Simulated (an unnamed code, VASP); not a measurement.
## Two plane-wave programs on SiO2

File POSCAR:

```
SiO2
1.0
    4.1851894797      0.0000000000      0.0000000000
    0.0000000000      4.1851894797      0.0000000000
    0.0000000000      0.0000000000      2.6688395709
Si O
2 4
Direct
    0.0000000000      0.0000000000      0.0000000000
    0.5000000000      0.5000000000      0.5000000000
    0.3061010388      0.3061010388      0.0000000000
    0.1938989612      0.8061010388      0.5000000000
    0.6938989612      0.6938989612      0.0000000000
    0.8061010388      0.1938989612      0.5000000000
```

Contents of INCAR.step1:

```
SYSTEM = SiO2
PREC = Accurate ; ENCUT = 520
EDIFF = 1E-5 ; ISMEAR = 0
SIGMA = 0.01 ; LREAL = .False.
LASPH = .True. ; NELM = 60
ALGO = Normal ; ISIF = 2
LWAVE = .True. ; LCHARG = .False.
GGA = PE ; NBANDS = 25
KPAR = 4
```

The input INCAR.step2:

```
SYSTEM = SiO2
PREC = Accurate ; ENCUT = 520
EDIFF = 1E-7 ; ISMEAR = 0
SIGMA = 0.01 ; LREAL = .False.
LASPH = .True. ; NELM = 60
ALGO = Normal ; ISIF = 2
LWAVE = .False. ; LCHARG = .False.
GGA = PE ; LHFCALC = .True.
AEXX = 0.25 ; PRECFOCK = Fast
ISTART = 1 ; NBANDS = 25
KPAR = 4
```

Contents of KPOINTS:

```
Automatic mesh
0
Gamma
  4 4 6
  0 0 0
```

Input for the unnamed code:

```yaml
crystal:
  lattice:
    - [4.1851894797, 0.0, 0.0]
    - [0.0, 4.1851894797, 0.0]
    - [0.0, 0.0, 2.6688395709]
  atoms:
    - { symbol: Si, position: [0.0, 0.0, 0.0] }
    - { symbol: Si, position: [0.5, 0.5, 0.5] }
    - { symbol: O, position: [0.3061010388, 0.3061010388, 0.0] }
    - { symbol: O, position: [0.1938989612, 0.8061010388, 0.5] }
    - { symbol: O, position: [0.6938989612, 0.6938989612, 0.0] }
    - { symbol: O, position: [0.8061010388, 0.1938989612, 0.5] }
kpoints:
  mp_grid: { grid: [4, 4, 6] }
  band_path:
    path:
      - [0.0, 0.0, 0.0]
      - [0.0, 0.5, 0.0]
      - [0.5, 0.5, 0.0]
      - [0.0, 0.0, 0.5]
      - [0.0, 0.5, 0.5]
      - [0.5, 0.5, 0.5]
    npoints: 1
hamiltonian:
  xc: pbe0
scf:
  occupations: { method: fixed }
  n_extra_bands: 5
output:
  forces: true
  stress: true
  eigenvalues: true
```

Alike in both runs: task single point; functional PBE0; k mesh 4 × 4 × 6; no spin polarisation.

|  | VASP | unnamed code |
| --- | --- | --- |
| version | VASP 6.6.1 | unnamed code |
| potentials or method | VASP PAW PBE potentials, release 64 (Si, O) | plane waves, PAW |
| plane-wave cutoff (eV) | 520 | 420 |
| occupations | gaussian, width 0.01 eV | fixed |
| valence electrons in the cell | 32 | 32 |

The unnamed code gave:

| Quantity | Value |
| --- | --- |
| gap on the k mesh at the Fermi level (eV) | 8.43 |
| pressure (GPa) | -1.9 |
| traceless stress, the component that is largest in VASP (GPa) | -0.59 |
| rms of the force components (eV/Å) | 0.029 |

Question: Estimate VASP's values.

Answer: gap on the k mesh at the Fermi level (eV): 8.43; pressure (GPa): -2.0; traceless stress, the component that is largest in VASP (GPa): -0.16; rms of the force components (eV/Å): 0.022.

Atom by atom the forces differ by 0.007 eV/Å (rms over components). The unnamed code's warnings: stress exchange threshold loose, stress scf threshold loose.

Run times:

- unnamed code: 115 s of wall time on 1 NVIDIA H100 GPU, with 2 threads of an AMD EPYC 7R13 (Zen 3).

Each time is that of a single run on a host shared with other jobs, which can slow it. A run may also have computed things that aren't shown. The unnamed code was a development build.
